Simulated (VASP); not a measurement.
Input of a VASP 6.6.1 run:

Contents of INCAR:

```
SYSTEM = Zr2NbTe4
PREC     = Accurate       ! precision mode
ENCUT    = 500            ! plane-wave cutoff, eV
EDIFF    = 1E-6           ! SCF threshold, eV
ISMEAR   = 0              ! smearing method
SIGMA    = 0.2            ! smearing width, eV
LREAL    = .FALSE.        ! projectors in reciprocal space
LASPH    = .TRUE.         ! aspherical terms in the spheres
NELM     = 120            ! most SCF steps
ALGO     = Normal         ! electronic algorithm
ISIF     = 2              ! what is computed and relaxed
LWAVE    = .FALSE.        ! write WAVECAR
LCHARG   = .TRUE.         ! write CHGCAR
GGA      = PE             ! functional
LELF     = .TRUE.         ! ELF
LVHAR    = .TRUE.       
NBANDS   = 40             ! bands
GGA_COMPAT= .FALSE.
```

File KPOINTS:

```
regular mesh
0
G
  3 3 3
  0 0 0
```

The input POSCAR:

```
Zr2NbTe4
1.0
    6.5197078738      0.0000000030      0.0000000000
   -3.2598539395      5.6462326425      0.0000000000
    0.0000000000      0.0000000000      5.1906163390
Zr Nb Te
2 1 4
Direct
    0.3333333333      0.6666666667      0.1339044417
    0.6666666667      0.3333333333      0.1339044417
    0.0000000000      0.0000000000      0.4012586308
    0.5000000000      0.0000000000      0.5373299379
    0.0000000000      0.5000000000      0.5373299379
    0.5000000000      0.5000000000      0.5373299379
    0.0000000000      0.0000000000      0.9028756021
```

Potentials or basis: VASP PAW PBE potentials, release 64 (Zr_sv, Nb_sv, Te).

Launch:

```bash
$ cat potpaw_PBE.64/Zr_sv/POTCAR potpaw_PBE.64/Nb_sv/POTCAR potpaw_PBE.64/Te/POTCAR > POTCAR
$ mpirun -np 1 vasp_std > vasp.out
```

Q: What does it give for the band gap on the k mesh?

A: Zero (an odd number of electrons rules out a gap without spin polarisation).

Q: What does it give for the largest force?

A: 0.012 eV/Å.

Q: What does it give for the pressure?

A: -0.1 GPa.

Forces on the atoms (eV/Å):
```
Zr   0.000  0.000  0.009
Zr   0.000  0.000  0.009
Nb   0.000  0.000  0.003
Te   0.000  0.000 -0.003
Te   0.000  0.000 -0.003
Te   0.000  0.000 -0.003
Te   0.000  0.000 -0.012
```

Caveat: the k points lie up to 0.40 Å⁻¹ apart, too coarse for converged energies and pressures of a metal; spin-orbit coupling is left out, which moves the levels of the heavy elements; an odd number of electrons without spin polarisation forces a metal; a magnetic or distorted state may lie lower.

The PBE single point behind this (7 atoms in its input) took 1.9 min of wall time on one MPI rank of Intel Xeon (Emerald Rapids). The host was shared, so the time is rough.
